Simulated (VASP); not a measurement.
# CuI (P4/nmm) in VASP: notebook

Runs on CuI. Level: PBEsol. Tasks: vibrations by perturbation theory.

Everything below comes from runs of VASP 6.6.1. Logs are shortened: lines on timing, memory, paths and dates and some standing lists are left out, and cuts for length are marked.

### Step 1. The cell of the first run

It takes space group P4/nmm (No. 129, tetragonal). The conventional cell has a = 3.965 Å, b = 3.965 Å, c = 6.408 Å, α = 90.00°, β = 90.00°, γ = 90.00°. Cu (site symmetry -4m2) has 4 I at 2.62 Å and 4 Cu at 2.80 Å within 3.5 Å. Within 3.5 Å of I (site symmetry 4mm) lie 4 Cu at 2.62 Å.

### Step 2. Vibrations by perturbation theory, PBEsol (25.19 Å³/atom)

INCAR reads:

```
PREC = Accurate
ENCUT = 520
EDIFF = 1E-8
ISMEAR = 0
SIGMA = 0.01
LREAL = F
LASPH = T
NELM = 80
ALGO = Normal
ISIF = 2
LWAVE = F
LCHARG = F
GGA = PS
NBANDS = 26
IBRION = 8
NSW = 1
```

KPOINTS reads:

```
regular mesh
0
Gamma
  6 6 4
```

POSCAR reads:

```
CuI
1.0
    3.9651635785      0.0000000000      0.0000000000
    0.0000000000      3.9651635785      0.0000000000
    0.0000000000      0.0000000000      6.4082464324
Cu I
2 2
Direct
    0.0000000000      0.0000000000      0.0000000000
    0.5000000000      0.5000000000      0.0000000000
    0.0000000000      0.5000000000      0.2669238361
    0.5000000000      0.0000000000      0.7330761639
```

Potentials or basis: VASP PAW PBE potentials, release 64 (Cu, I).

Started as:

```console
$ cat potpaw_PBE.64/Cu/POTCAR potpaw_PBE.64/I/POTCAR > POTCAR
$ mpirun -np 1 vasp_std > vasp.out
```

OUTCAR:

```text
PREC = Accurate
   ENCUT = 520
   EDIFF = 1E-8
   ISMEAR = 0
   LREAL = F
   LASPH = T
   NELM = 80
   ISIF = 2
   GGA = PS
   IBRION = 8
   NSW = 1

 ion  position               nearest neighbor table
   1  0.000  0.000  0.000-   3 2.62   4 2.62   3 2.62   4 2.62
   2  0.500  0.500  0.000-   3 2.62   4 2.62   4 2.62   3 2.62
   3  0.000  0.500  0.267-   1 2.62   2 2.62   1 2.62   2 2.62
   4  0.500  0.000  0.733-   1 2.62   2 2.62   2 2.62   1 2.62

  LATTYP: Found a simple tetragonal cell.
 ALAT       =     3.9651635785
 C/A-ratio  =     1.6161367130

  Lattice vectors:

 A1 = (   3.9651635785,   0.0000000000,   0.0000000000)
 A2 = (   0.0000000000,   3.9651635785,   0.0000000000)
 A3 = (   0.0000000000,   0.0000000000,   6.4082464324)

Analysis of symmetry for initial positions (statically):
=====================================================================
 Subroutine PRICEL returns:
 Original cell was already a primitive cell.

 Routine SETGRP: Setting up the symmetry group for a
 simple tetragonal supercell.

 Subroutine GETGRP returns: Found 16 space group operations
 (whereof  8 operations were pure point group operations)
 out of a pool of 16 trial point group operations.

The static configuration has the point symmetry D_2d.
 The point group associated with its full space group is D_4h.

Analysis of symmetry for dynamics (positions and initial velocities):
=====================================================================
 Subroutine PRICEL returns:
 Original cell was already a primitive cell.

 Routine SETGRP: Setting up the symmetry group for a
 simple tetragonal supercell.

 Subroutine GETGRP returns: Found 16 space group operations
 (whereof  8 operations were pure point group operations)
 out of a pool of 16 trial point group operations.

The dynamic configuration has the point symmetry D_2d.
 The point group associated with its full space group is D_4h.

 Subroutine INISYM returns: Found 16 space group operations
 (whereof  8 operations are pure point group operations),
 and found     1 'primitive' translations

----------------------------------------------------------------------------------------

                                     Primitive cell

  volume of cell :     100.7538

  direct lattice vectors                    reciprocal lattice vectors
     3.965163578  0.000000000  0.000000000     0.252196405  0.000000000  0.000000000
     0.000000000  3.965163578  0.000000000     0.000000000  0.252196405  0.000000000
     0.000000000  0.000000000  6.408246432     0.000000000  0.000000000  0.156048930

  length of vectors
     3.965163578  3.965163578  6.408246432     0.252196405  0.252196405  0.156048930

  position of ions in fractional coordinates (direct lattice)
     0.000000000  0.000000000  0.000000000
     0.500000000  0.500000000  0.000000000
     0.000000000  0.500000000  0.266923836
     0.500000000  0.000000000  0.733076164

  ion indices of the primitive-cell ions
   primitive index   ion index
                 1           1
                 2           2
                 3           3
                 4           4

[... 117 lines left out ...]
  ---------------------------------------------------
  free energy    TOTEN  =       -12.63687334 eV

  energy without entropy =      -12.63687334  energy(sigma->0) =      -12.63687334

 E-fermi :   5.2822     XC(G=0):  -9.6090

 val. band max:        5.2150005721   @ k =   0.0000   0.0000   0.0000
 cond. band min:       6.7317327926   @ k =   0.0000   0.0000   0.0000
 fundamental gap:      1.5167322205
 Fermi energy:         5.2821942083

 k-point     1 :       0.0000    0.0000    0.0000
  band No.  band energies     occupation
      1      -9.0668      2.00000
      2      -8.2387      2.00000
      3      -1.1068      2.00000
      4       1.1608      2.00000
      5       1.4129      2.00000
      6       1.4129      2.00000
[... 685 lines left out ...]
     25      13.1460      0.00000
     26      13.1460      0.00000

 [... further k-points ...]
[... 5 lines left out ...]
  --------------------------------------------------------------------------------------
  -------------------------------------------------------------------------------------
  Total        0.5572056      0.5572056      0.2715717      0.0000000      0.0000000      0.0000000
  in kB        8.8606305      8.8606305      4.3185078      0.0000000      0.0000000      0.0000000
  external PRESSURE =       7.3465896 kB  Pullay stress =       0.0000000 kB

 VOLUME and BASIS-vectors are now :
 -----------------------------------------------------------------------------
  energy-cutoff  :      520.00
  volume of cell :      100.75
      direct lattice vectors                 reciprocal lattice vectors
     3.965163578  0.000000000  0.000000000     0.252196405  0.000000000  0.000000000
     0.000000000  3.965163578  0.000000000     0.000000000  0.252196405  0.000000000
     0.000000000  0.000000000  6.408246432     0.000000000  0.000000000  0.156048930

 POSITION                                       TOTAL-FORCE (eV/Angst)
 -----------------------------------------------------------------------------------
      0.00000      0.00000      0.00000         0.000000     -0.000000     -0.000000
      1.98258      1.98258      0.00000         0.000000      0.000000     -0.000000
      0.00000      1.98258      1.71051         0.000000      0.000000      0.023208
      1.98258      0.00000      4.69773         0.000000     -0.000000     -0.023208
 -----------------------------------------------------------------------------------
    total drift:                                0.000000      0.000000      0.000000

  FREE ENERGIE OF THE ION-ELECTRON SYSTEM (eV)
  ---------------------------------------------------
  free  energy   TOTEN  =       -12.6368733435 eV

  energy  without entropy=      -12.6368733435  energy(sigma->0) =      -12.63687334

[... ionic steps 2 to 9 ...]

--------------------------------------- Ionic step       10  -------------------------------------------

------------------------ aborting loop because EDIFF is reached ----------------------------------------

[... ionic steps 11 to 11 ...]

--------------------------------------- Ionic step       12  -------------------------------------------

 Free energy of the ion-electron system (eV)
  ---------------------------------------------------
  ---------------------------------------------------
  free energy    TOTEN  =        -0.09622279 eV

  energy without entropy =       -0.09622279

------------------------ aborting loop because EDIFF is reached ----------------------------------------

 INTERNAL STRAIN TENSOR  FOR ION    3  DIRECTION 3   (eV/Angst):
 -----------------------------------------------------------------------------
    -7.91746  0.00000  0.00000
     0.00000 -7.91746  0.00000
     0.00000  0.00000-12.59480

 INTERNAL STRAIN TENSOR FOR ION    4 for displacements in x,y,z  (eV/Angst):
          X           Y           Z          XY          YZ          ZX
  --------------------------------------------------------------------------------
  x     0.00000     0.00000     0.00000     0.00000     0.00000     5.88647
  y     0.00000     0.00000     0.00000     0.00000     4.96349     0.00000
  z     7.91746     7.91746    12.59480     0.00000     0.00000     0.00000

 SECOND DERIVATIVES (NOT SYMMETRIZED)
 ------------------------------------
               1X          1Y          1Z          2X          2Y          2Z          3X          3Y          3Z          4X          4Y          4Z
  1X    -2.106753    0.000000    0.000000    0.479402    0.000000    0.000000   -0.549502    0.000000    0.000000    2.176852    0.000000    0.000000
  1Y     0.000000   -2.106753    0.000000    0.000000    0.479402    0.000000    0.000000    2.176852    0.000000    0.000000   -0.549502    0.000000
  1Z     0.000000    0.000000   -3.787424    0.000000    0.000000   -0.496814    0.000000    0.000000    2.142119    0.000000    0.000000    2.142119
  2X     0.479402    0.000000    0.000000   -2.106753    0.000000    0.000000    2.176852    0.000000    0.000000   -0.549502    0.000000    0.000000
  2Y     0.000000    0.479402    0.000000    0.000000   -2.106753    0.000000    0.000000   -0.549502    0.000000    0.000000    2.176852    0.000000
  2Z     0.000000    0.000000   -0.496814    0.000000    0.000000   -3.787424    0.000000    0.000000    2.142119    0.000000    0.000000    2.142119
  3X    -0.587705    0.000000    0.000000    2.163821    0.000000    0.000000   -2.645686    0.000000    0.000000    1.069571    0.000000    0.000000
  3Y     0.000000    2.163821    0.000000    0.000000   -0.587705    0.000000    0.000000   -2.645686    0.000000    0.000000    1.069571    0.000000
  3Z     0.000000    0.000000    2.131251    0.000000    0.000000    2.131251    0.000000    0.000000   -6.294395    0.000000    0.000000    2.031892
  4X     2.163821    0.000000    0.000000   -0.587705    0.000000    0.000000    1.069571    0.000000    0.000000   -2.645686    0.000000    0.000000
  4Y     0.000000   -0.587705    0.000000    0.000000    2.163821    0.000000    0.000000    1.069571    0.000000    0.000000   -2.645686    0.000000
  4Z     0.000000    0.000000    2.131251    0.000000    0.000000    2.131251    0.000000    0.000000    2.031892    0.000000    0.000000   -6.294395

 Eigenvectors and eigenvalues of the dynamical matrix
 ----------------------------------------------------

   1 f  =    4.968539 THz    31.218250 2PiTHz  165.732614 cm-1    20.548216 meV
             X         Y         Z           dx          dy          dz
      0.000000  0.000000  0.000000     0.000000   -0.000000   -0.577697
      1.982582  1.982582  0.000000    -0.000000    0.000000   -0.577697
      0.000000  1.982582  1.710514     0.000000    0.000000    0.407758
      1.982582  0.000000  4.697733    -0.000000   -0.000000    0.407758
[... 71 lines left out ...]
  12 f/i=    0.022868 THz     0.143686 2PiTHz    0.762808 cm-1     0.094576 meV
             X         Y         Z           dx          dy          dz
      0.000000  0.000000  0.000000     0.072975    0.397465    0.000000
      1.982582  1.982582  0.000000     0.072975    0.397465    0.000000
      0.000000  1.982582  1.710514     0.104785    0.570716    0.000000
      1.982582  0.000000  4.697733     0.104785    0.570716    0.000000

--------------------------------------------------------------------------------------------------------

 ELASTIC MODULI CONTR FROM IONIC RELAXATION (kBar)
 Direction    XX          YY          ZZ          XY          YZ          ZX
 --------------------------------------------------------------------------------
 XX        -380.0586    -98.8242   -380.8946      0.0000      0.0000      0.0000
 YY         -98.8242   -380.0586   -380.8946      0.0000      0.0000     -0.0000
 ZZ        -380.8946   -380.8946   -605.9131      0.0000      0.0000     -0.0000
 XY           0.0000      0.0000      0.0000      0.0000      0.0000      0.0000
 YZ           0.0000      0.0000      0.0000      0.0000   -233.9141      0.0000
 ZX           0.0000     -0.0000     -0.0000      0.0000      0.0000   -298.4592
 --------------------------------------------------------------------------------
```

Wall time 6.5 min (1 thread of Intel Xeon 6975P-C (Granite Rapids), shared host); peak memory 0.56 GiB.

What came out:

| Property | Result |
| --- | --- |
| Highest phonon frequency at Γ, LO-TO splitting left out | 166 cm⁻¹ |

Phonon frequencies in cm⁻¹ (negative: imaginary):
```tsv
q point	frequencies
(0.000, 0.000, 0.000)	-1 -1 0 33 33 102 102 119 134 134 134 166
```

Caveat: the PAW data sets were made with another functional, which shifts forces and pressure a little; spin-orbit coupling is left out, which moves the levels of the heavy elements; this functional lacks dispersion, which binds layers or chains, so the pressure and a relaxed spacing across them are unreliable.

[end of part 1 of 2]
